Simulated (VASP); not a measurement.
Ti: single point with r2SCAN

The system is Ti.

```
Ti
1.0
     4.29867    0.00000    0.00000
    -2.14934    3.72276    0.00000
     0.00000    0.00000    3.18962
Ti
3
Cartesian
  0.0000 0.0000 0.0000
  0.0000 2.4818 1.5948
  2.1493 1.2409 1.5948
```

This isn't the form of Ti at room conditions, which is hcp.

This cell differs from its parent crystal: ratio of the length along z to the lengths across it x 1.2, volume and fractional coordinates fixed.

```json
{
 "Program": "VASP 6.6.1",
 "Task": "single point",
 "Functional": "r2SCAN",
 "Potentials or basis": "VASP PAW PBE potentials, release 64 (Ti_sv)",
 "Cutoff": "520 eV",
 "k mesh": "12 × 12 × 18",
 "Occupations": "gaussian, width 0.15 eV",
 "Spin": "no spin polarisation"
}
```

```yaml
Pressure: 0.5 GPa
Band_gap_on_the_k_mesh: zero (bands 18 and 19 overlap by 0.42 eV)
```

Stress tensor (GPa, compression positive):
```
  8.29   0.00   0.00
  0.00   8.29   0.00
  0.00   0.00 -15.20
```

Levels at points of the mesh, in eV from the Fermi level:
| k point | band 15 | band 16 | band 17 | band 18 | band 19 | band 20 | band 21 | band 22 |
| --- | --- | --- | --- | --- | --- | --- | --- | --- |
| (0.00, 0.00, 0.00) | -0.49 | -0.49 | -0.44 | -0.44 | 1.02 | 1.02 | 1.12 | 1.12 |
| (0.50, 0.00, 0.00) | -2.68 | -0.47 | -0.23 | -0.04 | 0.09 | 0.57 | 0.99 | 1.14 |
| (0.00, 0.00, 0.50) | -2.14 | -2.14 | -1.79 | -1.79 | 1.28 | 1.28 | 1.79 | 1.79 |
| (0.50, 0.00, 0.50) | -1.60 | -1.58 | -1.28 | -1.07 | 0.67 | 0.70 | 0.75 | 1.09 |

Wall time 8.7 min on 1 thread of Intel(R) Xeon(R) Platinum 8375C CPU @ 2.90GHz (Ice Lake), on a shared host, peak memory 0.3 GiB.

Caveat: the stress differs along the axes, from -15 to 8 GPa; the PAW data sets were made with another functional, which shifts forces and pressure a little.
